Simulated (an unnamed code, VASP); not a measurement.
## Ag: VASP beside the unnamed code

INCAR

```
SYSTEM = Ag
PREC = Accurate
ENCUT = 400
EDIFF = 1E-6
ISMEAR = 0
SIGMA = 0.1
LREAL = .False.
LASPH = .True.
NELM = 120
ALGO = Normal
ISIF = 2
LWAVE = .False.
LCHARG = .False.
GGA = PE
NBANDS = 42
GGA_COMPAT = .False.
```

Contents of KPOINTS:

```
regular mesh
0
Gamma
  8 4 6
  0 0 0
```

Contents of POSCAR:

```
Ag
1.0
    3.5787000000      0.0000000000      0.0000000000
    0.0000000000      9.2079000000      0.0000000000
   -1.5776746517      0.0000000000      5.4534766070
Ag
6
Direct
    0.7151000000      0.3580000000      0.9519000000
    0.2849000000      0.8580000000      0.5481000000
    0.2849000000      0.6420000000      0.0481000000
    0.7151000000      0.1420000000      0.4519000000
    0.0000000000      0.0000000000      0.0000000000
    0.0000000000      0.5000000000      0.5000000000
```

Input for the unnamed code:

```yaml
crystal:
  lattice:
    - [3.5787, 0.0, 0.0]
    - [0.0, 9.2079, 0.0]
    - [-1.5776746517, 0.0, 5.453476607]
  atoms:
    - { symbol: Ag, position: [0.7151, 0.358, 0.9519] }
    - { symbol: Ag, position: [0.2849, 0.858, 0.5481] }
    - { symbol: Ag, position: [0.2849, 0.642, 0.0481] }
    - { symbol: Ag, position: [0.7151, 0.142, 0.4519] }
    - { symbol: Ag, position: [0.0, 0.0, 0.0] }
    - { symbol: Ag, position: [0.0, 0.5, 0.5] }
basis:
  ecutwfc: 420
  fft_grid_basis: typed
kpoints:
  mp_grid: { grid: [8, 4, 6] }
hamiltonian:
  xc: pbe
  pseudopotentials: { kind: paw }
scf:
  occupations: { method: gaussian, width: 0.1 }
output:
  forces: true
  stress: true
  eigenvalues: true
  bader: true
  write_density: true
  volumetric_format: npy
```

Alike in both runs: task single point; functional PBE; k mesh 8 × 4 × 6; occupations gaussian, width 0.1 eV; no spin polarisation.

|  | VASP | unnamed code |
| --- | --- | --- |
| version | VASP 6.6.1 | unnamed code |
| potentials or method | VASP PAW PBE potentials, release 64 (Ag) | scalar-relativistic, plane waves, PAW |
| plane-wave cutoff (eV) | 400 | 420 |
| valence electrons in the cell | 66 | 114 |

```csv
,VASP,unnamed code,unnamed code less VASP
gap on the k mesh at the Fermi level (eV),none,none,-
rms of the force components (eV/Å),0.115,0.115,+0.0006
```

Atom by atom the forces differ by 0.001 eV/Å (rms over components). A gap of «none» marks a metal or a gap that the smearing closes. VASP's potentials hold 66 valence electrons a cell and the unnamed code's 114, so a difference there can come from the potentials and not from the codes.

Run times:

- unnamed code: 29 s of wall time on 4 threads of an Arm Neoverse N1, started by `dft run input.yaml --threads 4 --pin off --max-ram 8192MiB --backend cpu --events-out ev --progress --plain --runs-dir out`.

Each run was timed once on a shared host, so it is rough. A time includes anything else that the run computed. The unnamed code was a development build. These times show the scale of the cost.
